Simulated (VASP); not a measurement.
# BN (P6_3/mmc) in VASP: a series of runs

Runs on BN. Level: PBEsol+D3(BJ). Tasks: single point, relaxation of cell and atoms.

All numbers are computed with VASP 6.6.1; they aren't measurements. Logs are shortened: lines on timing, memory, paths and dates and some standing lists are left out, and cuts for length are marked.

### 1 The cell of the first run

It takes space group P6_3/mmc (No. 194, hexagonal). Conventional cell: a = 2.497 Å, b = 2.497 Å, c = 6.121 Å, α = 90.00°, β = 90.00°, γ = 120.00°. Within 1.9 Å of B (site symmetry -6m2) lie 3 N at 1.44 Å. Within 1.9 Å of N (site symmetry -6m2) lie 3 B at 1.44 Å.

### 2 Single point, PBEsol+D3(BJ)

File INCAR:

```
SYSTEM = BN
PREC = Accurate
ENCUT = 600
EDIFF = 1E-6
ISMEAR = 0
SIGMA = 0.01
LREAL = .False.
LASPH = .True.
NELM = 120
ALGO = Normal
ISIF = 2
LWAVE = .False.
LCHARG = .False.
GGA = PS
IVDW = 12
NBANDS = 16
GGA_COMPAT = .False.
```

File KPOINTS:

```
Automatic mesh
0
Gamma
  12 12 4
  0 0 0
```

File POSCAR:

```
BN
1.0
    2.4965108484      0.0000000000      0.0000000000
   -1.2482554242      2.1620418155      0.0000000000
    0.0000000000      0.0000000000      6.1208348660
B N
2 2
Direct
    0.3333333333      0.6666666667      0.0000000000
    0.6666666667      0.3333333333      0.5000000000
    0.6666666667      0.3333333333      0.0000000000
    0.3333333333      0.6666666667      0.5000000000
```

Potentials or basis: VASP PAW PBE potentials, release 64 (B, N).

Started as:

```bash
$ cat potpaw_PBE.64/B/POTCAR potpaw_PBE.64/N/POTCAR > POTCAR
$ mpirun -np 1 vasp_std > vasp.out
```

OUTCAR:

```text
SYSTEM = BN
   PREC = Accurate
   ENCUT = 600
   EDIFF = 1E-6
   ISMEAR = 0
   LREAL = .False.
   LASPH = .True.
   NELM = 120
   ISIF = 2
   GGA = PS
   IVDW = 12
 IVDW          = 12

 ion  position               nearest neighbor table
   1  0.333  0.667  0.000-   3 1.44   3 1.44   3 1.44
   2  0.667  0.333  0.500-   4 1.44   4 1.44   4 1.44
   3  0.667  0.333  0.000-   1 1.44   1 1.44   1 1.44
   4  0.333  0.667  0.500-   2 1.44   2 1.44   2 1.44

  LATTYP: Found a hexagonal cell.
 ALAT       =     2.4965108484
 C/A-ratio  =     2.4517557654

  Lattice vectors:

 A1 = (   2.4965108484,   0.0000000000,   0.0000000000)
 A2 = (  -1.2482554242,   2.1620418155,   0.0000000000)
 A3 = (   0.0000000000,   0.0000000000,   6.1208348660)

Analysis of symmetry for initial positions (statically):
=====================================================================
 Subroutine PRICEL returns:
 Original cell was already a primitive cell.

 Routine SETGRP: Setting up the symmetry group for a
 hexagonal supercell.

 Subroutine GETGRP returns: Found 24 space group operations
 (whereof 12 operations were pure point group operations)
 out of a pool of 24 trial point group operations.

The static configuration has the point symmetry D_3h.
 The point group associated with its full space group is D_6h.

Analysis of symmetry for dynamics (positions and initial velocities):
=====================================================================
 Subroutine PRICEL returns:
 Original cell was already a primitive cell.

 Routine SETGRP: Setting up the symmetry group for a
 hexagonal supercell.

 Subroutine GETGRP returns: Found 24 space group operations
 (whereof 12 operations were pure point group operations)
 out of a pool of 24 trial point group operations.

The dynamic configuration has the point symmetry D_3h.
 The point group associated with its full space group is D_6h.

 Subroutine INISYM returns: Found 24 space group operations
 (whereof 12 operations are pure point group operations),
 and found     1 'primitive' translations

----------------------------------------------------------------------------------------

                                     Primitive cell

  volume of cell :      33.0376

  direct lattice vectors                    reciprocal lattice vectors
     2.496510848  0.000000000  0.000000000     0.400559044  0.231262872  0.000000000
    -1.248255424  2.162041815  0.000000000     0.000000000  0.462525744  0.000000000
     0.000000000  0.000000000  6.120834866     0.000000000  0.000000000  0.163376406

  length of vectors
     2.496510848  2.496510848  6.120834866     0.462525744  0.462525744  0.163376406

  position of ions in fractional coordinates (direct lattice)
     0.333333333  0.666666667  0.000000000
     0.666666667  0.333333333  0.500000000
     0.666666667  0.333333333  0.000000000
     0.333333333  0.666666667  0.500000000

  ion indices of the primitive-cell ions
   primitive index   ion index
                 1           1
                 2           2
                 3           3
                 4           4

----------------------------------------------------------------------------------------

 KPOINTS: Automatic mesh

Automatic generation of k-mesh.
 Grid dimensions read from file:
 generate k-points for:   12   12    4

 Generating k-lattice:

  Cartesian coordinates                     Fractional coordinates (reciprocal lattice)
     0.033379920  0.019271906  0.000000000     0.083333333  0.000000000  0.000000000
     0.000000000  0.038543812  0.000000000     0.000000000  0.083333333  0.000000000
     0.000000000  0.000000000  0.040844101     0.000000000  0.000000000  0.250000000

  Length of vectors
     0.038543812  0.038543812  0.040844101

  Shift w.r.t. Gamma in fractional coordinates (k-lattice)
     0.000000000  0.000000000  0.000000000

 Subroutine IBZKPT returns following result:
 ===========================================

 Found     57 irreducible k-points:

 Following reciprocal coordinates:
            Coordinates               Weight
  0.000000  0.000000  0.000000      1.000000
  0.083333  0.000000  0.000000      6.000000
  0.166667  0.000000  0.000000      6.000000
  0.250000  0.000000  0.000000      6.000000
  0.333333  0.000000  0.000000      6.000000
  0.416667  0.000000  0.000000      6.000000
[... 16 lines left out ...]
  0.250000  0.000000  0.250000     12.000000
  0.333333  0.000000  0.250000     12.000000
 [... further k-points ...]
   k-points           NKPTS =     57   k-points in BZ     NKDIM =     57   number of bands    NBANDS=     16
   number of dos      NEDOS =    301   number of ions     NIONS =      4
   total plane-waves  NPLWV =  20000
   dimension x,y,z NGX =    20 NGY =   20 NGZ =   50
   dimension x,y,z NGXF=    40 NGYF=   40 NGZF=  100
   ions per type =               2   2
   NGX,Y,Z   is equivalent  to a cutoff of  13.32, 13.32, 13.58 a.u.
   NGXF,Y,Z  is equivalent  to a cutoff of  26.64, 26.64, 27.16 a.u.
 SYSTEM =  BN
   PREC   = accura    normal or accurate (medium, high low for compatibility)
   ISTART =      0    job   : 0-new  1-cont  2-samecut
   ICHARG =      2    charge: 1-file 2-atom 10-const
   ISPIN  =      1    spin polarized calculation?
   LNONCOLLINEAR =      F non collinear calculations
   LSORBIT =      F    spin-orbit coupling
   LASPH  =      T    aspherical Exc in radial PAW
   ENCUT  =  600.0 eV  44.10 Ry    6.64 a.u.   4.99  4.99 12.22*2*pi/ulx,y,z
   NELM   =    120;   NELMIN=  2; NELMDL= -5     # of ELM steps
   EDIFF  = 0.1E-05   stopping-criterion for ELM
   LREAL  =      F    real-space projection
   EDIFFG = 0.1E-04   stopping-criterion for IOM
   NSW    =      0    number of steps for IOM
   IBRION =     -1    ionic relax: 0-MD 1-quasi-New 2-CG
   NFREE  =      0    steps in history (QN), initial steepest desc. (CG)
   ISIF   =      2    stress and relaxation
   ISYM   =      2    0-nonsym 1-usesym 2-fastsym
   POTIM  = 0.5000    time-step for ionic-motion
   TEBEG  =    0.0;   TEEND  =   0.0 temperature during run
   PSTRESS=    0.0 pullay stress
   NELECT =      16.0000    total number of electrons
   NUPDOWN=      -1.0000    fix difference up-down
   EMIN   =  10.00;   EMAX   =-10.00  energy-range for DOS
   EFERMI =   0.00;   METHOD = LEGACY
   ISMEAR =     0;   SIGMA  =   0.01  broadening in eV -4-tet -1-fermi 0-gaus
   EFERMI_NEDOS =   21; number of points for ismear=-14 and -15
   IALGO  =     38    algorithm
   IMIX   =      4    mixing-type and parameters
     AMIX     =   0.40;   BMIX     =  1.00
     AMIX_MAG =   1.60;   BMIX_MAG =  1.00
  volume/ion in A,a.u.               =       8.26        55.74
  Fermi-wavevector in a.u.,A,eV,Ry     =   1.285618  2.429467 22.487910  1.652815
  Thomas-Fermi vector in A             =   2.417742
   LORBIT       =      0    0 simple, 1 ext, 2 COOP (PROOUT), +10 PAW based schemes
   GGA     = PS    functional components
   LHFCALC =     F    Hartree Fock is set to
   AEXX    =    0.0000 exact exchange contribution
   IVDW    =    12    specifies the selected vdW correction
   LEPSILON=     F    determine dielectric tensor
   LRPA    =     F    only Hartree local field effects (RPA)
 non-spin polarized calculation
 Gauss-broadening in eV      SIGMA  =   0.01
  energy-cutoff  :      600.00
  volume of cell :       33.04
 maximum number of plane-waves:      1125
 NGX is ok and might be reduce to    20

 number of electron      15.9999998 magnetization

 Free energy of the ion-electron system (eV)
  ---------------------------------------------------
  ext. energy  EPLUGINS =         0.00000000
  ---------------------------------------------------
  free energy    TOTEN  =       -36.52882613 eV

  energy without entropy =      -36.52882613  energy(sigma->0) =      -36.52882613

 E-fermi :   3.1357     XC(G=0): -10.8635

 val. band max:        2.9923606830   @ k =   0.3333   0.2500   0.0000
 cond. band min:       7.0003450034   @ k =   0.5000   0.0000   0.0000
 fundamental gap:      4.0079843204
 Fermi energy:         3.1356826833

 k-point     1 :       0.0000    0.0000    0.0000
  band No.  band energies     occupation
      1     -15.0184      2.00000
      2     -14.4712      2.00000
      3      -3.8387      2.00000
      4      -0.6772      2.00000
      5       1.6107      2.00000
      6       1.6107      2.00000
[... 8 lines left out ...]
     15      15.6298      0.00000
     16      16.0435      0.00000

 k-point     2 :       0.0833    0.0000    0.0000
  band No.  band energies     occupation
      1     -14.8793      2.00000
      2     -14.3399      2.00000
      3      -3.6485      2.00000
      4      -0.5126      2.00000
      5       1.0453      2.00000
      6       1.1279      2.00000
[... 8 lines left out ...]
     15      15.4934      0.00000
     16      16.0919      0.00000

 k-point     3 :       0.1667    0.0000    0.0000
  band No.  band energies     occupation
      1     -14.4690      2.00000
      2     -13.9536      2.00000
      3      -3.0840      2.00000
      4      -0.3908      2.00000
      5      -0.2869      2.00000
      6      -0.0301      2.00000
[... 8 lines left out ...]
     15      16.8970      0.00000
     16      17.1745      0.00000

 k-point     4 :       0.2500    0.0000    0.0000
  band No.  band energies     occupation
      1     -13.8126      2.00000
      2     -13.3403      2.00000
      3      -2.2171      2.00000
      4      -2.1683      2.00000
      5      -2.0741      2.00000
      6      -0.0546      2.00000
[... 8 lines left out ...]
     15      18.9880      0.00000
     16      19.1895      0.00000
[... 324 lines left out ...]
 k-point    22 :       0.1667    0.0000    0.2500
  band No.  band energies     occupation
      1     -14.3999      2.00000
      2     -14.0363      2.00000
      3      -2.7242      2.00000
      4      -0.6734      2.00000
      5      -0.3653      2.00000
      6      -0.2261      2.00000
[... 8 lines left out ...]
     15      16.7109      0.00000
     16      16.8632      0.00000

 k-point    23 :       0.2500    0.0000    0.2500
  band No.  band energies     occupation
      1     -13.7487      2.00000
      2     -13.4154      2.00000
      3      -2.2569      2.00000
      4      -2.1105      2.00000
      5      -1.7523      2.00000
      6      -0.0372      2.00000
[... 8 lines left out ...]
     15      19.0136      0.00000
     16      19.1554      0.00000

 k-point    24 :       0.3333    0.0000    0.2500
  band No.  band energies     occupation
      1     -12.9186      2.00000
      2     -12.6355      2.00000
      3      -4.0212      2.00000
      4      -3.8950      2.00000
      5      -0.6761      2.00000
      6      -0.6218      2.00000
[... 8 lines left out ...]
     15      20.1337      0.00000
     16      21.5723      0.00000

 [... further k-points ...]

------------------------ aborting loop because EDIFF is reached ----------------------------------------

 Edisp (eV)   -0.44062

 E8    (eV) :    -0.2197

  FORCE on cell =-STRESS in cart. coord.  units (eV):
  Direction    XX          YY          ZZ          XY          YZ          ZX
  --------------------------------------------------------------------------------------
  -------------------------------------------------------------------------------------
  Total       0.47891     0.47891     0.35305     0.00000    -0.00000     0.00000
  in kB      23.22498    23.22498    17.12161     0.00000    -0.00000     0.00000
  external pressure =       21.19 kB  Pullay stress =        0.00 kB

 VOLUME and BASIS-vectors are now :
 -----------------------------------------------------------------------------
  energy-cutoff  :      600.00
  volume of cell :       33.04
      direct lattice vectors                 reciprocal lattice vectors
     2.496510848  0.000000000  0.000000000     0.400559044  0.231262872  0.000000000
    -1.248255424  2.162041815  0.000000000     0.000000000  0.462525744  0.000000000
     0.000000000  0.000000000  6.120834866     0.000000000  0.000000000  0.163376406

 POSITION                                       TOTAL-FORCE (eV/Angst)
 -----------------------------------------------------------------------------------
     -0.00000      1.44136      0.00000         0.000000      0.000000      0.000000
      1.24826      0.72068      3.06042         0.000000      0.000000      0.000000
      1.24826      0.72068      0.00000         0.000000      0.000000      0.000000
     -0.00000      1.44136      3.06042        -0.000000      0.000000      0.000000
 -----------------------------------------------------------------------------------
    total drift:                               -0.000000      0.000000      0.000000

  FREE ENERGIE OF THE ION-ELECTRON SYSTEM (eV)
  ---------------------------------------------------
  free  energy   TOTEN  =       -36.9694438267 eV

  energy  without entropy=      -36.9694438267  energy(sigma->0) =      -36.96944383
```

It took 28 s on 1 thread of Intel Xeon (Emerald Rapids), shared host; peak memory 0.18 GiB.

Results:

* Free energy: -36.9694 eV
* Pressure: 2.1 GPa
* Band gap on the k mesh: 4.01 eV (least direct gap 4.33 eV)
* Dispersion energy per atom: -0.110 eV

Caveat: the PAW data sets were made with another functional, which shifts forces and pressure a little. A k mesh can miss the band edges.

[end of part 1 of 3]
